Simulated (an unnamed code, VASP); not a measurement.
MgS in VASP and in the unnamed code

INCAR

```
PREC = Accurate
ENCUT = 520
EDIFF = 1E-7
ISMEAR = 0
SIGMA = 0.02
LREAL = F
LASPH = T
NELM = 120
ALGO = Normal
ISIF = 2
LWAVE = F
LCHARG = F
GGA = CA
IBRION = 2
NSW = 60
EDIFFG = -0.002
GGA_COMPAT = F
NELMIN = 4
```

The input KPOINTS:

```
Automatic mesh
0
Gamma
  6 6 6
```

POSCAR

```
MgS
1.0
    0.0000000000      2.8248987398      2.7550644647
    2.8248987398      0.0000000000      2.7550644647
    2.8248987398      2.8248987398      0.0000000000
Mg S
1 1
Direct
    0.0000000000      0.0000000000      0.0000000000
    0.2500000000      0.2500000000      0.2500000000
```

Input for the unnamed code:

```yaml
crystal:
  lattice:
    - [0.0, 2.8248987351, 2.7550644785]
    - [2.8248987351, 0.0, 2.7550644785]
    - [2.8248987351, 2.8248987351, 0.0]
  atoms:
    - { symbol: Mg, position: [0.0, 0.0, 0.0] }
    - { symbol: S, position: [0.25, 0.25, 0.25] }
basis:
  ecutwfc: 420
kpoints:
  mp_grid: { grid: [6, 6, 6] }
hamiltonian:
  xc: lda
  pseudopotentials: { kind: paw, paw: { folder: soft_1 } }
scf:
  occupations: { method: gaussian, width: 0.02 }
output:
  forces: true
  stress: true
  eigenvalues: true
relax:
  adjacent_minimum: "off"
  f_tol: 0.002
  max_steps: 40
```

Change from the starting cell: strained cell.

Alike in both runs: task relaxation of the atoms; functional LDA; k mesh 6 × 6 × 6; occupations gaussian, width 0.02 eV; no spin polarisation.

|  | VASP | unnamed code |
| --- | --- | --- |
| version | VASP 6.6.1 | unnamed code |
| potentials or method | VASP PAW LDA potentials, release 64 (Mg, S), cutoff 520 eV | scalar-relativistic, plane waves, PAW |
| valence electrons in the cell | 8 | 16 |

|  | VASP | unnamed code | unnamed code less VASP |
| --- | --- | --- | --- |
| gap on the k mesh at the Fermi level, each at its own relaxed structure (eV) | 3.31 | 3.30 | -0.012 |

LDA's correlation is that of Perdew and Zunger in VASP and of Perdew and Wang (1992) in the unnamed code. VASP's potentials hold 8 valence electrons a cell and the unnamed code's 16, so a difference there can come from the potentials and not from the codes. The unnamed code's warnings: stress scf threshold loose.

Noted on VASP's run: the relaxation stopped at its first step, so nothing moved.

Time and hardware:

- unnamed code: 0.82 s of wall time on 4 threads of an Arm Neoverse V1, started by `dft run input.yaml --threads 4 --pin off --max-ram 10240MiB --backend cpu --events-out ev --progress --plain --runs-dir out`.

Each time is that of a single run on a shared host, so it is rough. The unnamed code's time covers its whole relaxation. The unnamed code was a development build. These times show the scale of the cost.
